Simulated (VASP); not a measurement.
# AlN in VASP: further runs, part 2 of 2

VASP 6.6.1. Earlier steps stand in the parts before.

## Step 4: Single point, PBE

INCAR

```
SYSTEM = AlN
  PREC = Accurate
  ENCUT = 520
  EDIFF = 1E-6
  ISMEAR = -1
  SIGMA = 0.01
  LREAL = Auto
  LASPH = .True.
  NELM = 60
  ALGO = Normal
  ISIF = 2
  LWAVE = .False.
  LCHARG = .True.
  GGA = PE
  LELF = .True.
  LVHAR = .True.
  NBANDS = 186
```

KPOINTS

```
Automatic mesh
0
Gamma
  1 1 1
  0.25 0.25 0.25
```

POSCAR

```
AlN
1.0
    9.3892708692      0.0000000866      0.0000000000
   -4.6946355096      8.1313470524      0.0000000000
    0.0000000000      0.0000000000     10.0348065929
Al N
36 36
Direct
    0.2216422954      0.1103771283      0.2494636278
    0.1104899921      0.2215270626      0.4994578450
    0.2216635310      0.1103862707      0.7494518655
    0.1104855144      0.2215136255      0.9994595309
    0.2216302928      0.4437024255      0.2494596461
    0.1104948565      0.5548710309      0.4994589371
    0.2216380680      0.4437038972      0.7494577300
    0.1105054391      0.5548780714      0.9994562228
    0.2216377271      0.7770599544      0.2494572897
    0.1104794551      0.8881896116      0.4994627628
    0.2216465354      0.7770546635      0.7494549526
    0.1104896197      0.8882026506      0.9994471401
    0.5549924566      0.1103803863      0.2494679730
    0.4438368379      0.2215205241      0.4994612599
    0.5549908365      0.1103744215      0.7494541785
    0.4438202990      0.2215083629      0.9994605504
    0.5549728258      0.4436999470      0.2494563948
    0.4438198235      0.5548446072      0.4994545820
    0.5549811766      0.4437060399      0.7494592818
    0.4438098050      0.5548306861      0.9994612211
    0.5549509770      0.7770241242      0.2494609767
    0.4438229306      0.8881911468      0.4994610894
    0.5549559111      0.7770309806      0.7494614291
    0.4438166434      0.8881960179      0.9994608267
    0.8883128044      0.1103757702      0.2494655016
    0.7771647040      0.2215378324      0.4994662011
    0.8883108717      0.1103686690      0.7494552997
    0.7771730751      0.2215351892      0.9994582848
    0.8883251911      0.4437173256      0.2494567945
    0.7771555347      0.5548545853      0.4994565758
    0.8883304082      0.4437238219      0.7494578330
    0.7771689687      0.5548630223      0.9994595606
    0.8883051299      0.7770460991      0.2494621580
    0.7771218471      0.8881774970      0.4994554552
    0.8883044040      0.7770441369      0.7494488645
    0.7771498066      0.8881865340      0.9994656550
    0.2214415731      0.1105942994      0.4400479115
    0.1106995225      0.2213062851      0.1900513879
    0.2214360587      0.1105937274      0.9400516194
    0.1107026297      0.2213066271      0.6900471596
    0.2214165464      0.4439173175      0.4400473464
    0.1107183795      0.5546549274      0.1900470870
    0.2214139856      0.4439164377      0.9400445642
    0.1107219588      0.5546569007      0.6900400868
    0.2214265844      0.7772650493      0.4400336981
    0.1106920196      0.8879795248      0.1900443081
    0.2214264303      0.7772640724      0.9400447876
    0.1106930231      0.8879778220      0.6900436475
    0.5547813126      0.1105910640      0.4400464931
    0.4440335718      0.2213042258      0.1900506620
    0.5547730960      0.1105862117      0.9400448475
    0.4440357355      0.2212967935      0.6900475959
    0.5547709787      0.4439219460      0.4400525587
    0.4440277333      0.5546241037      0.1900477739
    0.5547623519      0.4439161818      0.9400488222
    0.4440371229      0.5546343111      0.6900395078
    0.5547451792      0.7772392300      0.4400402601
    0.4440297716      0.8879764633      0.1900426761
    0.5547454642      0.7772405324      0.9400434079
    0.4440382420      0.8879800068      0.6900353376
    0.8880976455      0.1105778600      0.4400557455
    0.7773793313      0.2213214607      0.1900544748
    0.8880962427      0.1105818720      0.9400520696
    0.7773874797      0.2213313725      0.6900511446
    0.8881000654      0.4439243632      0.4400465518
    0.7773714730      0.5546471824      0.1900556196
    0.8880986358      0.4439276272      0.9400518481
    0.7773700039      0.5546379006      0.6900476598
    0.8880937743      0.7772560030      0.4400508664
    0.7773550207      0.8879761192      0.1900536681
    0.8880953049      0.7772590063      0.9400470840
    0.7773541064      0.8879745180      0.6900428719
```

Potentials or basis: VASP PAW PBE potentials, release 64 (Al, N).

The run is started by

```console
$ cat potpaw_PBE.64/Al/POTCAR potpaw_PBE.64/N/POTCAR > POTCAR
$ mpirun -np 1 vasp_std > vasp.out
```

OUTCAR:

```text
SYSTEM = AlN
   PREC = Accurate
   ENCUT = 520
   EDIFF = 1E-6
   ISMEAR = -1
   LREAL = Auto
   LASPH = .True.
   NELM = 60
   ISIF = 2
   GGA = PE

 ion  position               nearest neighbor table
   1  0.222  0.110  0.249-  38 1.90  50 1.90  46 1.90  37 1.91  16 3.09  10 3.09  14 3.09  12 3.09
                             2 3.09   4 3.09   9 3.13  17 3.13  25 3.13   5 3.13  33 3.13  13 3.13
   2  0.110  0.222  0.499-  37 1.90  61 1.90  41 1.90  40 1.91  25 3.09   5 3.09  27 3.09   7 3.09
                             1 3.09   3 3.09  18 3.13  26 3.13  10 3.13   6 3.13  14 3.13  34 3.13
   3  0.222  0.110  0.749-  40 1.90  52 1.90  48 1.90  39 1.91  14 3.09  16 3.09  12 3.09  10 3.09
                             2 3.09   4 3.09  19 3.13  11 3.13   7 3.13  15 3.13  27 3.13  35 3.13
   4  0.110  0.222  0.999-  39 1.90  63 1.90  43 1.90  38 1.91  27 3.09  25 3.09   5 3.09   7 3.09
                             1 3.09   3 3.09  12 3.13  20 3.13  28 3.13  36 3.13  16 3.13   8 3.13
   5  0.222  0.444  0.249-  42 1.90  38 1.90  54 1.90  41 1.91   2 3.09  20 3.09  18 3.09   4 3.09
                             6 3.09   8 3.09  29 3.13  21 3.13  25 3.13   1 3.13  17 3.13   9 3.13
   6  0.110  0.555  0.499-  41 1.90  65 1.90  45 1.90  44 1.91  31 3.09  29 3.09  11 3.09   9 3.09
                             5 3.09   7 3.09  22 3.13  10 3.13  30 3.13  26 3.13  18 3.13   2 3.13
[... 1362 lines left out ...]
 [bands above 156 left out]

------------------------ aborting loop because EDIFF is reached ----------------------------------------

  FORCE on cell =-STRESS in cart. coord.  units (eV):
  Direction    XX          YY          ZZ          XY          YZ          ZX
  --------------------------------------------------------------------------------------
  -------------------------------------------------------------------------------------
  Total       -2.0100703     -3.0502753      1.7651959     -0.8821844     -0.0047012     -0.0009663
  in kB       -4.2035716     -6.3789066      3.6914766     -1.8448734     -0.0098314     -0.0020208
  external PRESSURE =      -2.2970006 kB  Pullay stress =       0.0000000 kB

 VOLUME and BASIS-vectors are now :
 -----------------------------------------------------------------------------
  energy-cutoff  :      520.00
  volume of cell :      766.13
      direct lattice vectors                 reciprocal lattice vectors
     9.389270869  0.000000087  0.000000000     0.106504542  0.061490427  0.000000000
    -4.694635510  8.131347052  0.000000000    -0.000000001  0.122980853  0.000000000
     0.000000000  0.000000000 10.034806593     0.000000000  0.000000000  0.099653141

 POSITION                                       TOTAL-FORCE (eV/Angst)
 -----------------------------------------------------------------------------------
      1.56288      0.89751      2.50332         0.027460     -0.017626      0.000448
     -0.00257      1.80131      5.01196        -0.025699      0.012186      0.001120
      1.56304      0.89759      7.52060         0.024320     -0.018660      0.001860
     -0.00255      1.80120     10.02938        -0.026992      0.014713      0.000984
     -0.00207      3.60790      2.50328         0.026784     -0.013880      0.000236
     -1.56745      4.51185      5.01197        -0.025619      0.017200      0.000913
[... 64 lines left out ...]
      4.68962      6.32016      9.43319         0.039574     -0.022919     -0.002173
      3.13007      7.22043      6.92445        -0.039476      0.022757     -0.000628
 -----------------------------------------------------------------------------------
    total drift:                               -0.000554     -0.012411      0.031361

  FREE ENERGIE OF THE ION-ELECTRON SYSTEM (eV)
  ---------------------------------------------------
  free  energy   TOTEN  =      -537.1361487318 eV

  energy  without entropy=     -537.1361487318  energy(sigma->0) =     -537.13614873
```

stdout:

```text
POSCAR found type information on POSCAR AlN
 POSCAR found :  2 types and      72 ions
 scaLAPACK will be used
 LDA part: xc-table for (Slater+PW92), standard interpolation
 POSCAR, INCAR and KPOINTS ok, starting setup
 FFT: planning ... GRIDC
 FFT: planning ... GRID_SOFT
 FFT: planning ... GRID
 WAVECAR not read
 entering main loop
```

Wall time 56 min (1 thread of Intel Xeon Platinum 8259CL at 2.50GHz (Skylake/Cascade Lake), shared host); peak memory 1.1 GiB.

Results:

```
Free energy            : -537.1361 eV
Pressure               : -0.2 GPa
Largest force          : 0.047 eV/Å
Band gap on the k mesh : 5.44 eV
```

Forces on the atoms (eV/Å):
```
Al   0.027 -0.018  0.000
Al  -0.026  0.012  0.001
Al   0.024 -0.019  0.002
Al  -0.027  0.015  0.001
Al   0.027 -0.014  0.000
Al  -0.026  0.017  0.001
Al   0.027 -0.014  0.000
Al  -0.027  0.016  0.003
Al   0.027 -0.020 -0.001
Al  -0.026  0.015 -0.001
Al   0.026 -0.019  0.000
Al  -0.027  0.013  0.002
Al   0.026 -0.015  0.001
Al  -0.025  0.016 -0.001
Al   0.027 -0.014  0.004
Al  -0.023  0.017  0.000
Al   0.028 -0.013  0.003
Al  -0.027  0.017  0.002
Al   0.027 -0.013  0.002
Al  -0.026  0.020  0.001
Al   0.026 -0.018  0.000
Al  -0.027  0.019  0.000
Al   0.027 -0.019  0.001
Al  -0.024  0.018  0.001
Al   0.023 -0.017  0.001
Al  -0.026  0.013 -0.001
Al   0.024 -0.016  0.001
Al  -0.029  0.013  0.000
Al   0.027 -0.013  0.002
Al  -0.027  0.014  0.000
Al   0.027 -0.013  0.003
Al  -0.029  0.013  0.000
Al   0.028 -0.019  0.003
Al  -0.026  0.016  0.002
Al   0.027 -0.019  0.004
Al  -0.031  0.015  0.001
N    0.039 -0.023  0.000
N   -0.039  0.023 -0.002
N    0.040 -0.023 -0.003
N   -0.039  0.024 -0.001
N    0.041 -0.022 -0.001
N   -0.041  0.024 -0.002
N    0.041 -0.024 -0.001
N   -0.041  0.023  0.000
N    0.040 -0.022  0.001
N   -0.039  0.024 -0.002
N    0.040 -0.022 -0.002
N   -0.038  0.024  0.000
N    0.038 -0.023  0.000
N   -0.039  0.023 -0.001
N    0.039 -0.022 -0.002
N   -0.039  0.025 -0.001
N    0.039 -0.024 -0.003
N   -0.040  0.024 -0.001
N    0.040 -0.024 -0.002
N   -0.040  0.023  0.000
N    0.039 -0.023  0.000
N   -0.039  0.024  0.000
N    0.040 -0.023  0.001
N   -0.040  0.023  0.001
N    0.038 -0.022 -0.001
N   -0.038  0.023 -0.002
N    0.039 -0.023 -0.002
N   -0.039  0.022 -0.001
N    0.039 -0.022 -0.001
N   -0.039  0.023 -0.002
N    0.041 -0.022 -0.002
N   -0.039  0.025 -0.001
N    0.038 -0.023 -0.001
N   -0.039  0.023 -0.001
N    0.040 -0.023 -0.002
N   -0.039  0.023 -0.001
```

Caveat: a shifted mesh leaves out Γ, where band edges can lie.

## Step 5: Summary

```csv
cell,k mesh,gap on the mesh (eV),pressure (GPa),largest force (eV/Å)
"a = 3.130, b = 3.130, c = 5.017 Å, angles 90.0, 90.0, 120.0°, 4 atoms, atomic positions A",10 × 10 × 6,4.05,-0.2,-
"a = 9.389, b = 9.389, c = 10.035 Å, angles 90.0, 90.0, 120.0°, 72 atoms, atomic positions B","1 × 1 × 1, shifted",5.43,-0.2,0.02
"a = 9.389, b = 9.389, c = 10.035 Å, angles 90.0, 90.0, 120.0°, 72 atoms, atomic positions C","1 × 1 × 1, shifted",5.44,-0.2,0.05
```

Alike in all rows: task single point; level PBE; potentials or basis VASP PAW PBE potentials, release 64 (Al, N); no spin polarisation; cutoff (eV) 520; smearing fermi-dirac 0.01 eV.

Caveats: some runs use coarse meshes; a shifted mesh leaves out Γ, where band edges can lie (at least some runs).

Total energies depend on the potentials used, so only differences within one code and one set of settings carry meaning.
